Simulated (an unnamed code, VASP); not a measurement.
# MoS2 in VASP and in the unnamed code

```
CELL_PARAMETERS angstrom
3.18454 0.00000 0.00000
-1.59227 2.75789 0.00000
0.00000 0.00000 21.67053
ATOMIC_POSITIONS crystal
Mo 0.66667 0.33333 0.14884
Mo 0.33333 0.66667 0.85116
S 0.33333 0.66667 0.22037
S 0.66667 0.33333 0.92275
S 0.33333 0.66667 0.07725
S 0.66667 0.33333 0.77963
```

Alike in both runs: task single point; functional PBE; dispersion D3(BJ); k mesh 6 × 6 × 1; occupations gaussian, width 0.1 eV; collinear spin.

|  | VASP | unnamed code |
| --- | --- | --- |
| version | VASP 6.6.1 | unnamed code |
| potentials or method | VASP PAW PBE potentials, release 64 (Mo_sv, S) | scalar-relativistic, plane waves, PAW |
| plane-wave cutoff (eV) | 500 | 420 |
| valence electrons in the cell | 52 | 52 |

```csv
,VASP,unnamed code,unnamed code less VASP
gap on the k mesh at the Fermi level (eV),1.26,1.25,-0.015
least direct gap on the mesh (eV),1.64,1.63,-0.004
rms of the force components (eV/Å),0.071,0.077,+0.0057
net moment per atom (μB),0.00,0.00,0.000
```

Atom by atom the forces differ by 0.006 eV/Å (rms over components). The unnamed code's warnings: seeded moment not kept.

Cost of the runs:

- unnamed code: 12 s of wall time on 1 thread of an Arm Neoverse V1, started by `dft run input.yaml --threads 1 --pin off --max-ram 2560MiB --backend cpu --events-out ev --progress --plain --runs-dir out`.

Each time is that of a single run on a host shared with other jobs, which can slow it. A time includes anything else that the run computed. The unnamed code was a development build. These times show the scale of the cost.
